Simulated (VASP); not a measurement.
Ga2PN, 4 atoms in the cell. Symmetry: R3m, No. 160, trigonal system. The conventional cell has a = 3.592 Å, b = 3.592 Å, c = 17.793 Å, α = 90.00°, β = 90.00°, γ = 120.00°. Within 2.6 Å of N (site symmetry 3m) lie 4 Ga at 1.99 to 2.15 Å. P (site symmetry 3m) has 4 Ga at 2.29 to 2.39 Å within 3.0 Å. Ga (site symmetry 3m) has 3 N at 2.15 Å and 1 P at 2.39 Å within 2.8 Å. Within 2.6 Å of Ga (site symmetry 3m) lie 1 N at 1.99 Å and 3 P at 2.29 Å. 

* Program: VASP 6.6.1
* Task: single point
* Functional: r2SCAN
* Potentials or basis: VASP PAW PBE potentials, release 64 (N, P, Ga_d)
* Cutoff: 660 eV
* k mesh: 8 × 8 × 8
* Occupations: fermi-dirac, width 0.02 eV
* Spin: no spin polarisation
* Dipole correction: no
* Further INCAR settings: ALGO = Normal; EDIFF = 1e-06; NBANDS = 26

Potentials or basis: VASP PAW PBE potentials, release 64 (N, P, Ga_d).

Command:

```sh
$ cat potpaw_PBE.64/N/POTCAR potpaw_PBE.64/P/POTCAR potpaw_PBE.64/Ga_d/POTCAR > POTCAR
$ cp INCAR.step1 INCAR
$ mpirun -np 1 vasp_std > vasp.out
$ cp INCAR.step2 INCAR
$ mpirun -np 1 vasp_std > vasp.out
```

Hardware: 1 thread of Intel(R) Xeon(R) Platinum 8259CL CPU @ 2.50GHz (Skylake/Cascade Lake) (shared host).

Task: How long does it take, and how much memory?

Result: Run time: 33 min on 1 thread of Intel(R) Xeon(R) Platinum 8259CL CPU @ 2.50GHz (Skylake/Cascade Lake), with other jobs on the host, peak memory 0.53 GiB. Counts: k points 65.
